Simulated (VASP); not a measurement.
Input of a VASP 6.6.1 run:

The input INCAR:

```
  PREC = Accurate
  ENCUT = 600
  EDIFF = 1E-6
  ISMEAR = -1
  SIGMA = 0.1
  LREAL = F
  LASPH = T
  NELM = 120
  ALGO = Normal
  ISIF = 2
  LWAVE = F
  LCHARG = F
  GGA = PE
  NBANDS = 15
  GGA_COMPAT = F
```

KPOINTS

```
regular mesh
0
Gamma
  8 8 4
```

Contents of POSCAR:

```
Fe
1.0
    2.4615505174      0.0000000000      0.0000000000
   -1.2307752587      2.1317652808      0.0000000000
    0.0000000000      0.0000000000      3.8925757816
Fe
2
Direct
    0.3333333333      0.6666666667      0.2500000000
    0.6666666667      0.3333333333      0.7500000000
```

Potentials or basis: VASP PAW PBE potentials, release 64 (Fe).

Run with:

```bash
$ cat potpaw_PBE.64/Fe/POTCAR > POTCAR
$ mpirun -np 1 vasp_std > vasp.out
```

(1) Predict the pressure.

(2) Estimate the band gap on the k mesh.

Results:

(1) -0.9 GPa.

(2) zero (band 8 reaches 7.70 eV, above the bottom of band 9 at 5.98 eV).

Caveat: the k points lie up to 0.40 Å⁻¹ apart; the run has no spin polarisation.

Cost: the PBE single point behind this (2 atoms in its input) took 12 s on one MPI rank of Intel Xeon Platinum 8259CL (Skylake/Cascade Lake). The host was shared with other jobs.
